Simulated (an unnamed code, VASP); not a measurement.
## Two plane-wave programs on Pd

INCAR

```
  PREC = Accurate
  ENCUT = 500
  EDIFF = 1E-7
  ISMEAR = -1
  SIGMA = 0.05
  LREAL = False
  LASPH = True
  NELM = 200
  ALGO = Normal
  ISIF = 3
  LWAVE = False
  LCHARG = False
  ISPIN = 2
  MAGMOM = 0.5 0.5 0.5
  LORBIT = 11
  LMAXMIX = 4
  GGA = RP
  IBRION = 2
  NSW = 80
  EDIFFG = -0.01
  GGA_COMPAT = False
  NELMIN = 4
```

Contents of KPOINTS:

```
regular mesh
0
Gamma
  8 8 12
```

Contents of POSCAR:

```
Pd
1.0
    4.3646624039      0.0000000000      0.0000000000
   -2.1823312020      3.7799085207      0.0000000000
    0.0000000000      0.0000000000      2.6755380536
Pd
3
Direct
    0.0000000000      0.0000000000      0.0000000000
    0.3333333333      0.6666666667      0.5000000000
    0.6666666667      0.3333333333      0.5000000000
```

Input for the unnamed code:

```yaml
crystal:
  lattice:
    - [4.3646624039, 0.0, 0.0]
    - [-2.182331202, 3.7799085207, 0.0]
    - [0.0, 0.0, 2.6755380536]
  atoms:
    - { symbol: Pd, position: [0.0, 0.0, 0.0], spin: 0.5 }
    - { symbol: Pd, position: [0.3333333333, 0.6666666667, 0.5], spin: 0.5 }
    - { symbol: Pd, position: [0.6666666667, 0.3333333333, 0.5], spin: 0.5 }
hamiltonian:
  xc: rpbe
  pseudopotentials:
    kind: paw
    paw:
      Pd: "pseudopotentials/Pd.paw"
basis:
  ecutwfc: 420
  fft_grid_basis: typed
kpoints:
  mp_grid: { grid: [8, 8, 12], shift: [0, 0, 0] }
magnetization:
  spin_polarized: true
scf:
  occupations: { method: fermi_dirac, width: 0.05 }
relax:
  max_steps: 60
  f_tol: 0.01
  cell: {}
```

Alike in both runs: task relaxation of cell and atoms; functional RPBE; k mesh 8 × 8 × 12; occupations fermi-dirac, width 0.05 eV; collinear spin.

|  | VASP | unnamed code |
| --- | --- | --- |
| version | VASP 6.6.1 | unnamed code |
| potentials or method | VASP PAW PBE potentials, release 64 (Pd) | plane waves (420 eV) with PAW, scalar-relativistic |
| plane-wave cutoff (eV) | 500 | 420 |
| valence electrons in the cell | 30 | 54 |

```tsv
	VASP	unnamed code	unnamed code less VASP
net moment per atom (μB)	0.00	0.00	0.000
relaxed volume (Å³/atom)	16.11	16.13	+0.026
relaxed length of the cell vector where the two differ most in proportion (Å)	4.548	4.551	+0.0027
```

VASP's potentials were made for PBE, not for RPBE. VASP's potentials hold 30 valence electrons a cell and the unnamed code's 54, so a difference there can come from the potentials and not from the codes. The unnamed code's warnings: seeded moment not kept.
